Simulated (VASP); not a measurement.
# LiH in VASP: further runs, part 2 of 2

VASP 6.6.1.

## Step 3: Single point, PBE

INCAR

```
SYSTEM = LiH
PREC     = Accurate       ! precision mode
ENCUT    = 520            ! plane-wave cutoff, eV
EDIFF    = 1E-6           ! SCF threshold, eV
ISMEAR   = 0              ! smearing method
SIGMA    = 0.1            ! smearing width, eV
LREAL    = .False.        ! projectors in reciprocal space
LASPH    = .True.         ! aspherical terms in the spheres
NELM     = 60             ! most SCF steps
ALGO     = Normal         ! electronic algorithm
ISIF     = 2              ! what is computed and relaxed
LWAVE    = .False.        ! write WAVECAR
LCHARG   = .True.         ! write CHGCAR
GGA      = PE             ! functional
LELF     = .True.         ! ELF
LVHAR    = .True.       
NBANDS   = 18             ! bands
```

KPOINTS

```
regular mesh
0
Gamma
  6 6 6
  0 0 0
```

POSCAR

```
LiH
1.0
   -1.4032998928      2.4305867125     -0.0000000043
   -2.8065997855      0.0000000000      0.0000000000
   -1.4032998928      0.8101955875      9.5201129986
Li H
4 4
Direct
    0.0000000000      0.0000000000      0.0000000000
    0.5000000000      0.5000000000      0.5000000000
    0.0857520000      0.0857520000      0.7427440000
    0.9142480000      0.9142480000      0.2572560000
    0.2071580000      0.2071580000      0.3785260000
    0.7928420000      0.7928420000      0.6214740000
    0.3761720000      0.3761720000      0.8714840000
    0.6238280000      0.6238280000      0.1285160000
```

Potentials or basis: VASP PAW PBE potentials, release 64 (Li_sv, H).

Run with:

```console
$ cat potpaw_PBE.64/Li_sv/POTCAR potpaw_PBE.64/H/POTCAR > POTCAR
$ mpirun -np 1 vasp_std > vasp.out
```

OUTCAR:

```text
SYSTEM = LiH
   PREC = Accurate
   ENCUT = 520
   EDIFF = 1E-6
   ISMEAR = 0
   LREAL = .False.
   LASPH = .True.
   NELM = 60
   ISIF = 2
   GGA = PE

 ion  position               nearest neighbor table
   1  0.000  0.000  0.000-   3 2.45   4 2.45
   2  0.500  0.500  0.500-
   3  0.086  0.086  0.743-   1 2.45
   4  0.914  0.914  0.257-   1 2.45
   5  0.207  0.207  0.379-
   6  0.793  0.793  0.621-
   7  0.376  0.376  0.871-
   8  0.624  0.624  0.129-
[... 716 lines left out ...]
  -------------------------------------------------------------------------------------
  Total       -0.0965800     -0.0965800     -0.0720940      0.0000000      0.0000000      0.0000000
  in kB       -2.3826698     -2.3826698     -1.7785917      0.0000000      0.0000000      0.0000000
  external PRESSURE =      -2.1813104 kB  Pullay stress =       0.0000000 kB

 VOLUME and BASIS-vectors are now :
 -----------------------------------------------------------------------------
  energy-cutoff  :      520.00
  volume of cell :       64.94
      direct lattice vectors                 reciprocal lattice vectors
    -1.403299893  2.430586712 -0.000000004     0.000000000  0.411423297 -0.035013591
    -2.806599785  0.000000000  0.000000000    -0.356303027 -0.205711649 -0.035013590
    -1.403299893  0.810195587  9.520112999     0.000000000  0.000000000  0.105040770

 POSITION                                       TOTAL-FORCE (eV/Angst)
 -----------------------------------------------------------------------------------
      0.00000      0.00000      0.00000        -0.000000      0.000000      0.000000
     -2.80660      1.62039      4.76006        -0.000000      0.000000      0.000000
     -1.40330      0.81020      7.07101         0.000000     -0.000000     -0.001902
     -4.20990      2.43059      2.44911        -0.000000      0.000000      0.001902
     -1.40330      0.81020      3.60361        -0.000000      0.000000      0.000376
     -4.20990      2.43059      5.91650         0.000000     -0.000000     -0.000376
     -2.80660      1.62039      8.29663         0.000000     -0.000000     -0.000245
     -2.80660      1.62039      1.22349        -0.000000      0.000000      0.000245
 -----------------------------------------------------------------------------------
    total drift:                               -0.000000     -0.000000     -0.000000

  FREE ENERGIE OF THE ION-ELECTRON SYSTEM (eV)
  ---------------------------------------------------
  free  energy   TOTEN  =       -24.2924539583 eV

  energy  without entropy=      -24.2924539583  energy(sigma->0) =      -24.29245396
```

OSZICAR:

```text
N       E                     dE             d eps       ncg     rms          rms(c)
DAV:   1     0.549755272842E+02    0.54976E+02   -0.59061E+03  1152   0.897E+02
DAV:   2    -0.138942926436E+02   -0.68870E+02   -0.65573E+02  1396   0.216E+02
DAV:   3    -0.250877250919E+02   -0.11193E+02   -0.11087E+02  2262   0.489E+01
DAV:   4    -0.252669612213E+02   -0.17924E+00   -0.17917E+00  1498   0.104E+01
DAV:   5    -0.252701154964E+02   -0.31543E-02   -0.31540E-02  1754   0.112E+00    0.575E+00
DAV:   6    -0.245287202781E+02    0.74140E+00   -0.27187E-01  1546   0.241E+00    0.292E+00
DAV:   7    -0.242797384195E+02    0.24898E+00   -0.48477E-01  1596   0.325E+00    0.437E-01
DAV:   8    -0.242929608783E+02   -0.13222E-01   -0.65162E-02  1654   0.147E+00    0.184E-01
DAV:   9    -0.242924283613E+02    0.53252E-03   -0.15127E-03  1632   0.235E-01    0.814E-02
DAV:  10    -0.242924440623E+02   -0.15701E-04   -0.36775E-04  1518   0.108E-01    0.249E-02
DAV:  11    -0.242924515121E+02   -0.74498E-05   -0.18231E-05  1584   0.302E-02    0.565E-03
DAV:  12    -0.242924561327E+02   -0.46205E-05   -0.13508E-06  1274   0.952E-03    0.397E-03
DAV:  13    -0.242924536897E+02    0.24430E-05   -0.41831E-07   810   0.543E-03    0.469E-04
DAV:  14    -0.242924539583E+02   -0.26859E-06   -0.71428E-08   772   0.206E-03
   1 F= -.24292454E+02 E0= -.24292454E+02  d E =-.637172E-11
```

Run time: 1.7 min. Hardware: 1 thread of Oxide Virtual Turin-like, shared host; peak memory 0.16 GiB.

What came out:

* Free energy: -24.2925 eV
* Band gap on the k mesh: 3.62 eV (least direct gap 3.70 eV)

Caveat: the k points lie up to 0.43 Å⁻¹ apart; the cutoff is under 1.25 times the usual one of these potentials, so pressure, stress and relaxed cells hold a basis-set (Pulay) error. A k mesh can miss the band edges.

## Step 4: Single point, PBE

This run uses another cell than the first one, of 8.14 Å³/atom.

INCAR

```
SYSTEM = LiH
PREC = Accurate ; ENCUT = 520
EDIFF = 1E-6 ; ISMEAR = 0
SIGMA = 0.1 ; LREAL = .False.
LASPH = .True. ; NELM = 80
ALGO = Normal ; ISIF = 2
LWAVE = .False. ; LCHARG = .False.
GGA = PE ; NBANDS = 18
```

KPOINTS

```
Automatic mesh
0
Gamma
  6 6 6
  0 0 0
```

POSCAR

```
LiH
1.0
   -1.4042196748      2.4315186336      0.0010319022
   -2.8085973117     -0.0001037455      0.0000370873
   -1.4044546369      0.8145501414      9.5326835229
Li H
4 4
Direct
    0.0069304872     -0.0017552657      0.0000094602
    0.4980950146      0.5004002546      0.5000058533
    0.0820631014      0.0859265123      0.7427366712
    0.9129529507      0.9150821442      0.2572874667
    0.2062286096      0.2077838032      0.3784818600
    0.7906629750      0.7931373410      0.6215021795
    0.3771855591      0.3756965552      0.8714903064
    0.6258813022      0.6237286553      0.1284862024
```

Run with:

```console
$ cat potpaw_PBE.64/Li_sv/POTCAR potpaw_PBE.64/H/POTCAR > POTCAR
$ mpirun -np 1 vasp_std > vasp.out
```

It took 2.3 min on 1 thread of Oxide Virtual Turin-like, shared host; peak memory 0.2 GiB.

Results (log left out):

```
Free energy            : -24.2924 eV
Largest force          : 0.006 eV/Å
Band gap on the k mesh : 3.61 eV (least direct gap 3.70 eV)
```

Forces on the atoms (eV/Å):
```
Li   0.001 -0.005  0.000
Li  -0.001  0.000  0.000
Li  -0.002  0.003  0.001
Li   0.000  0.001 -0.001
H    0.001  0.000  0.002
H    0.000  0.001 -0.002
H    0.000  0.000 -0.001
H    0.001  0.000  0.002
```

Levels at points of the mesh, in eV from the valence-band top:
| k point | band 5 | band 6 | band 7 | band 8 | band 9 | band 10 | band 11 | band 12 |
| --- | --- | --- | --- | --- | --- | --- | --- | --- |
| (0.00, 0.00, 0.00) | -5.36 | -4.36 | -4.34 | -2.82 | 4.70 | 9.02 | 9.05 | 14.07 |
| (0.50, 0.00, 0.00) | -2.36 | -2.17 | -0.56 | -0.54 | 3.62 | 4.49 | 5.22 | 5.68 |
| (0.00, 0.50, 0.00) | -2.36 | -2.17 | -0.56 | -0.54 | 3.61 | 4.50 | 5.21 | 5.68 |
| (0.50, 0.50, 0.00) | -2.54 | -1.54 | -1.51 | 0.00 | 3.70 | 4.62 | 4.91 | 5.29 |
| (0.00, 0.00, 0.50) | -5.19 | -4.97 | -3.38 | -3.37 | 5.87 | 6.05 | 13.02 | 13.04 |
| (0.50, 0.00, 0.50) | -2.54 | -1.54 | -1.50 | 0.00 | 3.70 | 4.61 | 4.92 | 5.29 |
| (0.00, 0.50, 0.50) | -2.54 | -1.54 | -1.51 | 0.00 | 3.69 | 4.62 | 4.91 | 5.29 |
| (0.50, 0.50, 0.50) | -2.36 | -2.17 | -0.56 | -0.54 | 3.62 | 4.51 | 5.21 | 5.68 |

Caveat: the k points lie up to 0.43 Å⁻¹ apart; the cutoff is under 1.25 times the usual one of these potentials, so pressure, stress and relaxed cells hold a basis-set (Pulay) error. A k mesh can miss the band edges.

## Step 5: Single point, PBE (7.39 Å³/atom)

This run uses another cell than the first one, of 7.39 Å³/atom.

INCAR

```
SYSTEM = LiH
PREC = Accurate
ENCUT = 520
EDIFF = 1E-6
ISMEAR = 0
SIGMA = 0.02
LREAL = .False.
LASPH = .True.
NELM = 100
ALGO = Normal
ISIF = 2
LWAVE = .False.
LCHARG = .False.
GGA = PE
NBANDS = 18
```

KPOINTS

```
regular mesh
0
Gamma
  12 12 12
  0 0 0
```

POSCAR

```
LiH
1.0
    1.3587150513      0.7844545170      9.2411859016
   -1.3587150513      0.7844545170      9.2411859016
    0.0000000000     -1.5689089849      9.2411859058
Li H
4 4
Direct
    0.0000000000      0.0000000000      0.0000000000
    0.5000000000      0.5000000000      0.5000000000
    0.9143449044      0.9143449044      0.9143449044
    0.0856550956      0.0856550956      0.0856550956
    0.7928016000      0.7928016000      0.7928016000
    0.2071984000      0.2071984000      0.2071984000
    0.6238723866      0.6238723866      0.6238723866
    0.3761276134      0.3761276134      0.3761276134
```

Run with:

```console
$ cat potpaw_PBE.64/Li_sv/POTCAR potpaw_PBE.64/H/POTCAR > POTCAR
$ mpirun -np 1 vasp_std > vasp.out
```

Wall time 40 min (1 thread of Oxide Virtual Turin-like, shared host); peak memory 0.67 GiB.

It converged, with:

```
Free energy            : -24.2260 eV
Band gap on the k mesh : 3.64 eV (least direct gap 3.70 eV)
```

Levels at points of the mesh, in eV from the valence-band top:
| k point | band 6 | band 7 | band 8 | band 9 | band 10 | band 11 |
| --- | --- | --- | --- | --- | --- | --- |
| (0.00, 0.00, 0.00) | -4.70 | -4.68 | -3.14 | 4.94 | 9.48 | 9.51 |
| (0.50, 0.00, 0.00) | -2.43 | -0.63 | -0.62 | 3.64 | 4.63 | 5.37 |
| (0.50, 0.50, 0.00) | -1.72 | -1.70 | 0.00 | 3.70 | 4.72 | 5.06 |
| (0.50, 0.50, 0.50) | -5.34 | -3.71 | -3.69 | 6.17 | 6.34 | 13.76 |

Caveat: the cutoff is under 1.25 times the usual one of these potentials, so pressure, stress and relaxed cells hold a basis-set (Pulay) error.

## Step 6: Summary

| cell | k mesh | smearing | gap on the mesh (eV) |
| --- | --- | --- | --- |
| a = 9.657 Å, angles 16.7°, 8 atoms, atomic positions A | 6 × 6 × 6 | gaussian 0.1 eV | 3.62 |
| a = 2.807, b = 2.807, c = 9.657 Å, angles 81.6, 81.6, 60.0°, 8 atoms, atomic positions A | 6 × 6 × 6 | gaussian 0.1 eV | 3.62 |
| a = 2.808, b = 2.809, c = 9.670 Å, angles 81.6, 81.6, 60.0°, 8 atoms, atomic positions B | 6 × 6 × 6 | gaussian 0.1 eV | 3.61 |
| a = 9.373 Å, angles 16.7°, 8 atoms, atomic positions C | 12 × 12 × 12 | gaussian 0.02 eV | 3.64 |

Alike in all rows: task single point; level PBE; potentials or basis VASP PAW PBE potentials, release 64 (Li_sv, H); no spin polarisation; cutoff (eV) 520.

Caveats: some runs use coarse meshes; the cutoff is under 1.25 times the usual one of these potentials, so pressure, stress and relaxed cells hold a basis-set (Pulay) error.

Total energies depend on the potentials used, so only differences within one code and one set of settings carry meaning.
